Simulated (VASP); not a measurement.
Input of a VASP 6.6.1 run:

The input INCAR:

```
SYSTEM = KF
  PREC = Accurate
  ENCUT = 520
  EDIFF = 1E-6
  ISMEAR = 0
  SIGMA = 0.05
  LREAL = .FALSE.
  LASPH = .TRUE.
  NELM = 80
  ALGO = Normal
  ISIF = 2
  LWAVE = .FALSE.
  LCHARG = .FALSE.
  GGA = PE
  NBANDS = 15
```

KPOINTS

```
Automatic mesh
0
G
  8 8 8
  0 0 0
```

The input POSCAR:

```
KF
1.0
    0.1461194587      2.7710199151      2.7710199151
    2.7710199151      0.1461194587      2.7710199151
    2.7710199151      2.7710199151      0.1461194587
K F
1 1
Direct
    0.0000000000      0.0000000000      0.0000000000
    0.5000000000      0.5000000000      0.5000000000
```

Potentials or basis: VASP PAW PBE potentials, release 64 (K_sv, F).

The run is started by

```bash
$ cat potpaw_PBE.64/K_sv/POTCAR potpaw_PBE.64/F/POTCAR > POTCAR
$ mpirun -np 1 vasp_std > vasp.out
```

(1) Predict the pressure.

(2) Estimate the band gap on the k mesh.

Answers

(1) 0.4 GPa.

(2) 5.96 eV.

Cost: the PBE single point behind this (2 atoms in its input) took 30 s (wall time) on one MPI rank of Intel Xeon Platinum 8259CL (Skylake/Cascade Lake). The host was shared with other jobs.
